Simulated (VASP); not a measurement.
# MgTe (F-43m) in VASP: G0W0 quasiparticle levels with PBEsol

Aim: the G0W0 quasiparticle levels of MgTe with PBEsol.

All numbers are computed with VASP 6.6.1; they aren't measurements. Logs are shortened: lines on timing, memory, paths and dates and some standing lists are left out, and cuts for length are marked.

## Step 1: The cell of the first run

It takes space group F-43m (No. 216, cubic). Conventional cell: a = 6.466 Å, b = 6.466 Å, c = 6.466 Å, α = 90.00°, β = 90.00°, γ = 90.00°. Within 3.7 Å of Mg (site symmetry -43m) lie 4 Te at 2.80 Å. Within 3.7 Å of Te (site symmetry -43m) lie 4 Mg at 2.80 Å.

## Step 2: G0W0 quasiparticle levels, PBEsol

File POSCAR:

```
MgTe
1.0
    0.0000000000      3.2331115461      3.2331115461
    3.2331115461      0.0000000000      3.2331115461
    3.2331115461      3.2331115461      0.0000000000
Mg Te
1 1
Direct
    0.0000000000      0.0000000000      0.0000000000
    0.2500000000      0.2500000000      0.2500000000
```

File INCAR.step1:

```
  ALGO = Normal
  EDIFF = 1E-8
  ENCUT = 500
  GGA = PS
  ISMEAR = 0
  LASPH = True
  LCHARG = False
  LREAL = False
  LWAVE = True
  NELM = 60
  PREC = Accurate
  SIGMA = 0.01
```

File INCAR.step2:

```
  ALGO = Exact
  EDIFF = 1E-8
  ENCUT = 500
  GGA = PS
  ISMEAR = 0
  ISTART = 1
  LASPH = True
  LCHARG = False
  LOPTICS = True
  LREAL = False
  LWAVE = True
  NBANDS = 93
  NELM = 1
  PREC = Accurate
  SIGMA = 0.01
```

File INCAR.step3:

```
  ALGO = EVGW0
  EDIFF = 1E-8
  ENCUT = 500
  ENCUTGW = 60
  GGA = PS
  ISMEAR = 0
  ISTART = 1
  LASPH = True
  LCHARG = False
  LREAL = False
  LWAVE = False
  NBANDS = 93
  NBANDSGW = 12
  NELMGW = 1
  NOMEGA = 48
  PREC = Accurate
  PRECFOCK = Fast
  SIGMA = 0.01
```

File KPOINTS:

```
k-points
0
Gamma
  4 4 4
```

Potentials or basis: VASP PAW PBE potentials, release 64 (Mg_GW, Te_GW).

On the command line:

```console
$ cat potpaw_PBE.64/Mg_GW/POTCAR potpaw_PBE.64/Te_GW/POTCAR > POTCAR
$ cp INCAR.step1 INCAR
$ mpirun -np 1 vasp_std > vasp.out
$ cp INCAR.step2 INCAR
$ mpirun -np 1 vasp_std > vasp.out
$ cp INCAR.step3 INCAR
$ mpirun -np 1 vasp_std > vasp.out
```

OUTCAR:

```text
EDIFF = 1E-8
   ENCUT = 500
   ENCUTGW = 60
   GGA = PS
   ISMEAR = 0
   ISTART = 1
   LASPH = True
   LREAL = False
   NELMGW = 1
   PREC = Accurate
   PRECFOCK = Fast

 ion  position               nearest neighbor table
   1  0.000  0.000  0.000-   2 2.80   2 2.80   2 2.80   2 2.80
   2  0.250  0.250  0.250-   1 2.80   1 2.80   1 2.80   1 2.80

  LATTYP: Found a face centered cubic cell.
 ALAT       =     6.4662230922

  Lattice vectors:

 A1 = (   0.0000000000,   3.2331115461,   3.2331115461)
 A2 = (   3.2331115461,   0.0000000000,   3.2331115461)
 A3 = (   3.2331115461,   3.2331115461,   0.0000000000)

Analysis of symmetry for initial positions (statically):
=====================================================================
 Subroutine PRICEL returns:
 Original cell was already a primitive cell.

 Routine SETGRP: Setting up the symmetry group for a
 face centered cubic supercell.

 Subroutine GETGRP returns: Found 24 space group operations
 (whereof 24 operations were pure point group operations)
 out of a pool of 48 trial point group operations.

The static configuration has the point symmetry T_d .

Analysis of symmetry for dynamics (positions and initial velocities):
=====================================================================
 Subroutine PRICEL returns:
 Original cell was already a primitive cell.

 Routine SETGRP: Setting up the symmetry group for a
 face centered cubic supercell.

 Subroutine GETGRP returns: Found 24 space group operations
 (whereof 24 operations were pure point group operations)
 out of a pool of 48 trial point group operations.

The dynamic configuration has the point symmetry T_d .

 Subroutine INISYM returns: Found 24 space group operations
 (whereof 24 operations are pure point group operations),
 and found     1 'primitive' translations

----------------------------------------------------------------------------------------

                                     Primitive cell

  volume of cell :      67.5915

  direct lattice vectors                    reciprocal lattice vectors
     0.000000000  3.233111546  3.233111546    -0.154649783  0.154649783  0.154649783
     3.233111546  0.000000000  3.233111546     0.154649783 -0.154649783  0.154649783
     3.233111546  3.233111546  0.000000000     0.154649783  0.154649783 -0.154649783

  length of vectors
     4.572310197  4.572310197  4.572310197     0.267861282  0.267861282  0.267861282

  position of ions in fractional coordinates (direct lattice)
     0.000000000  0.000000000  0.000000000
     0.250000000  0.250000000  0.250000000

  ion indices of the primitive-cell ions
   primitive index   ion index
                 1           1
                 2           2

----------------------------------------------------------------------------------------

 KPOINTS: k-points

Automatic generation of k-mesh.
 Grid dimensions read from file:
 generate k-points for:    4    4    4

 Generating k-lattice:

  Cartesian coordinates                     Fractional coordinates (reciprocal lattice)
    -0.038662446  0.038662446  0.038662446     0.250000000  0.000000000  0.000000000
     0.038662446 -0.038662446  0.038662446     0.000000000  0.250000000  0.000000000
     0.038662446  0.038662446 -0.038662446     0.000000000  0.000000000  0.250000000

  Length of vectors
     0.066965321  0.066965321  0.066965321

  Shift w.r.t. Gamma in fractional coordinates (k-lattice)
     0.000000000  0.000000000  0.000000000

 Subroutine IBZKPT returns following result:
 ===========================================

 Found      8 irreducible k-points:

 Following reciprocal coordinates:
            Coordinates               Weight
  0.000000  0.000000  0.000000      1.000000
  0.250000  0.000000  0.000000      8.000000
  0.500000  0.000000  0.000000      4.000000
  0.250000  0.250000  0.000000      6.000000
  0.500000  0.250000  0.000000     24.000000
 -0.250000  0.250000  0.000000     12.000000
  0.500000  0.500000  0.000000      3.000000
 -0.250000  0.500000  0.250000      6.000000
   k-points           NKPTS =      8   k-points in BZ     NKDIM =     64   number of bands    NBANDS=     93
   number of dos      NEDOS =    301   number of ions     NIONS =      2
   total plane-waves  NPLWV =  46656
   dimension x,y,z NGX =    36 NGY =   36 NGZ =   36
   dimension x,y,z NGXF=    72 NGYF=   72 NGZF=   72
   ions per type =               1   1
   NGX,Y,Z   is equivalent  to a cutoff of  13.09, 13.09, 13.09 a.u.
   NGXF,Y,Z  is equivalent  to a cutoff of  26.18, 26.18, 26.18 a.u.
 SYSTEM =  unknown system
   PREC   = accura    normal or accurate (medium, high low for compatibility)
   ISTART =      1    job   : 0-new  1-cont  2-samecut
   ICHARG =      0    charge: 1-file 2-atom 10-const
   ISPIN  =      1    spin polarized calculation?
   LNONCOLLINEAR =      F non collinear calculations
   LSORBIT =      F    spin-orbit coupling
   LASPH  =      T    aspherical Exc in radial PAW
   ENCUT  =  500.0 eV  36.75 Ry    6.06 a.u.   8.34  8.34  8.34*2*pi/ulx,y,z
   NELM   =     60;   NELMIN=  2; NELMDL=  0     # of ELM steps
   EDIFF  = 0.1E-07   stopping-criterion for ELM
   LREAL  =      F    real-space projection
   EDIFFG = 0.1E-06   stopping-criterion for IOM
   NSW    =      0    number of steps for IOM
   IBRION =     -1    ionic relax: 0-MD 1-quasi-New 2-CG
   NFREE  =      0    steps in history (QN), initial steepest desc. (CG)
   ISIF   =      0    stress and relaxation
   ISYM   =      3    0-nonsym 1-usesym 2-fastsym
   POTIM  = 0.5000    time-step for ionic-motion
   TEBEG  =    0.0;   TEEND  =   0.0 temperature during run
   PSTRESS=    0.0 pullay stress
   NELECT =       8.0000    total number of electrons
   NUPDOWN=      -1.0000    fix difference up-down
   EMIN   =  10.00;   EMAX   =-10.00  energy-range for DOS
   EFERMI =   0.00;   METHOD = LEGACY
   ISMEAR =     0;   SIGMA  =   0.01  broadening in eV -4-tet -1-fermi 0-gaus
   EFERMI_NEDOS =   21; number of points for ismear=-14 and -15
   IALGO  =     38    algorithm
   IMIX   =      4    mixing-type and parameters
     AMIX     =   0.40;   BMIX     =  1.00
     AMIX_MAG =   1.60;   BMIX_MAG =  1.00
  volume/ion in A,a.u.               =      33.80       228.06
  Fermi-wavevector in a.u.,A,eV,Ry     =   0.803787  1.518937  8.790357  0.646073
  Thomas-Fermi vector in A             =   1.911720
   LORBIT       =      0    0 simple, 1 ext, 2 COOP (PROOUT), +10 PAW based schemes
   GGA     = PS    functional components
   LHFCALC =     T    Hartree Fock is set to
   PRECFOCK=fast      Normal, Fast or Accurate (Low or Medium for compatibility)
   ENCUT4O =  -1.0   cutoff for four orbital integrals eV
   NKREDX  =     1    reduce k-point grid by
   NKREDY  =     1    reduce k-point grid by
   NKREDZ  =     1    reduce k-point grid by
   AEXX    =    1.0000 exact exchange contribution
   HFSCREEN=    0.0000 screening length (either q_TF or 0.3 A-1)
   HFSCREENC=   0.0000 screening length for correlation (either q_TF or 0.3 A-1)
   ENCUTFOCK=  -1.0 apply spherical cutoff to Coloumb kernel
   IVDW    =     0    specifies the selected vdW correction
   LEPSILON=     F    determine dielectric tensor
   LRPA    =     F    only Hartree local field effects (RPA)
   LRPAFORCE           =     F    calculate RPA forces
   ENCUTGW             =  60.0    cutoff for response function in eV
   ENCUTGWSOFT         =  48.0    soft cutoff for Coulomb kernel in GW response function in eV
   ENCUTLF             =  -1.0    cutoff for local field effects
   NELMGW              =     1    number of iterations in solving QP/BSE equation
   NELMHF              =     1    number of iterations in the inner HF iteration
   NKREDLFX            =     1    NKREDLFY  =   1   NKREDLFZ  =   1
 non-spin polarized calculation
 Gauss-broadening in eV      SIGMA  =   0.01
  energy-cutoff  :      500.00
  volume of cell :       67.59
 maximum number of plane-waves:      1724
 NGX is ok and might be reduce to    36
  NGX = 20; NGY = 20; NGZ = 20
   NGX = 17   NGY = 17   NGZ = 17
 maximum number of plane-waves:        76
 NGX is ok and might be reduce to    14

 QP shifts <psi_nk| G(iteration)W_0 |psi_nk>: iteration 1
 for sc-GW calculations column KS-energies equals QP-energies in previous step
 and V_xc(KS)=  KS-energies - (<T + V_ion + V_H > + <T+V_H+V_ion>^1  + <V_x>^1)

 k-point   1 :       0.0000    0.0000    0.0000
  band No.  KS-energies  QP-energies   sigma(KS)   V_xc(KS)     V^pw_x(r,r')   Z            occupation Imag(sigma)

      1      -8.4221      -8.7830     -11.3774     -10.8437     -17.1176       0.6763       2.0000       1.1406
      2       1.7846       1.2626     -11.2423     -10.5582     -12.7658       0.7631       2.0000       0.0698
      3       1.7846       1.2626     -11.2423     -10.5582     -12.7658       0.7631       2.0000       0.0698
      4       1.7846       1.2626     -11.2423     -10.5582     -12.7658       0.7631       2.0000       0.0698
      5       4.0718       4.7123      -7.0495      -7.8735      -3.9119       0.7772       0.0000      -0.0612
      6       7.1938       7.7029      -7.1232      -7.7967      -3.3747       0.7558       0.0000      -0.0904
      7       7.1938       7.7029      -7.1232      -7.7967      -3.3747       0.7558       0.0000      -0.0904
      8       7.1938       7.7029      -7.1232      -7.7967      -3.3747       0.7558       0.0000      -0.0904
      9      10.3677      10.7179      -6.2295      -6.7057      -1.6791       0.7355       0.0000      -0.2060
     10      10.3783      10.8914      -7.3238      -8.0198      -3.0852       0.7373       0.0000      -0.1568
     11      10.3783      10.8914      -7.3238      -8.0198      -3.0852       0.7373       0.0000      -0.1568
     12      12.0020      12.2215      -6.3193      -6.6186      -1.5692       0.7335       0.0000      -0.3712

 k-point   2 :       0.2500    0.0000    0.0000
  band No.  KS-energies  QP-energies   sigma(KS)   V_xc(KS)     V^pw_x(r,r')   Z            occupation Imag(sigma)

      1      -8.1531      -8.4542     -11.4623     -11.0231     -17.1426       0.6855       2.0000       1.1068
      2      -0.2180      -0.8668     -10.2086      -9.3259     -12.1270       0.7350       2.0000       0.0952
      3       1.5568       1.0062     -11.1391     -10.4174     -12.7014       0.7628       2.0000       0.0706
      4       1.5568       1.0062     -11.1391     -10.4174     -12.7014       0.7628       2.0000       0.0706
      5       5.1390       5.7293      -7.1676      -7.9333      -3.8618       0.7710       0.0000      -0.0669
      6       7.5199       8.0170      -7.0787      -7.7376      -3.2494       0.7544       0.0000      -0.0967
      7       7.5199       8.0170      -7.0787      -7.7376      -3.2494       0.7544       0.0000      -0.0967
      8       7.7811       8.3379      -7.4998      -8.2421      -3.7181       0.7500       0.0000      -0.1044
      9       9.7851      10.2267      -7.0184      -7.6115      -2.8143       0.7447       0.0000      -0.1594
     10       9.7851      10.2267      -7.0184      -7.6115      -2.8143       0.7447       0.0000      -0.1594
     11      10.4853      10.7065      -6.0097      -6.3092      -1.5202       0.7386       0.0000      -0.2252
     12      13.0896      13.5061      -6.7587      -7.3236      -1.8254       0.7374       0.0000      -0.4203
[... 68 lines left out ...]
      1      -7.6334      -7.8074     -11.6887     -11.4385     -17.2368       0.6953       2.0000       1.0067
      2      -1.2787      -2.0075     -10.0551      -9.0306     -12.4700       0.7114       2.0000       0.1319
      3       0.5940      -0.0644     -10.7094      -9.8277     -12.5105       0.7467       2.0000       0.0822
      4       0.5940      -0.0644     -10.7094      -9.8277     -12.5105       0.7467       2.0000       0.0822
      5       4.4931       4.7834      -6.2405      -6.6128      -3.0031       0.7796       0.0000      -0.0699
      6       5.2473       5.6998      -6.9043      -7.4878      -3.6257       0.7756       0.0000      -0.0681
      7      11.2987      11.7571      -7.4508      -8.0948      -2.5331       0.7118       0.0000      -0.3271
      8      11.2987      11.7571      -7.4508      -8.0948      -2.5331       0.7118       0.0000      -0.3271
      9      11.4932      12.0541      -8.0068      -8.7968      -3.3457       0.7100       0.0000      -0.3133
     10      13.1882      13.8040      -8.0551      -8.8899      -3.2653       0.7377       0.0000      -0.4030
     11      13.1882      13.8040      -8.0551      -8.8899      -3.2653       0.7377       0.0000      -0.4030
     12      13.6094      14.0134      -7.1294      -7.6849      -1.8469       0.7274       0.0000      -0.5136

 k-point   8 :      -0.2500    0.5000    0.2500
  band No.  KS-energies  QP-energies   sigma(KS)   V_xc(KS)     V^pw_x(r,r')   Z            occupation Imag(sigma)

      1      -7.6269      -7.8042     -11.7085     -11.4496     -17.2454       0.6845       2.0000       0.9923
      2      -0.9166      -1.6134     -10.1479      -9.1764     -12.4069       0.7173       2.0000       0.1164
      3      -0.1153      -0.8278     -10.2926      -9.3241     -12.2422       0.7356       2.0000       0.0943
      4       0.3146      -0.3591     -10.2992      -9.3963     -12.0517       0.7461       2.0000       0.0830
      5       6.2391       6.6028      -6.9405      -7.4134      -3.5196       0.7693       0.0000      -0.0814
      6       7.3811       8.0715      -7.9049      -8.8265      -4.1742       0.7491       0.0000      -0.0949
      7       7.8770       8.3654      -6.7817      -7.4349      -2.7215       0.7478       0.0000      -0.1143
      8       8.0921       8.5094      -6.9849      -7.5350      -3.2117       0.7587       0.0000      -0.0992
      9      11.4819      11.9299      -7.4845      -8.1241      -2.5370       0.7004       0.0000      -0.3356
     10      12.7172      13.1272      -7.3377      -7.9006      -2.3676       0.7284       0.0000      -0.4197
     11      13.0664      13.7276      -8.1714      -9.0743      -3.3024       0.7323       0.0000      -0.4128
     12      13.9602      14.6318      -7.7566      -8.6529      -2.8210       0.7493       0.0000      -0.5101
```

Wall time 94 s (1 thread of Intel Xeon 6975P-C (Granite Rapids), shared host); peak memory 0.72 GiB.

What came out:

- Quasiparticle gap: 3.45 eV
- Least direct quasiparticle gap: 3.45 eV
- Band gap of the starting levels on the mesh: 2.29 eV
- Least direct gap of the starting levels on the mesh: 2.29 eV

Caveat: the k points lie up to 0.42 Å⁻¹ apart; bands, screening cutoff and mesh are small and nothing is extrapolated, so the quasiparticle values aren't converged; spin-orbit coupling is left out, which moves the levels of the heavy elements.
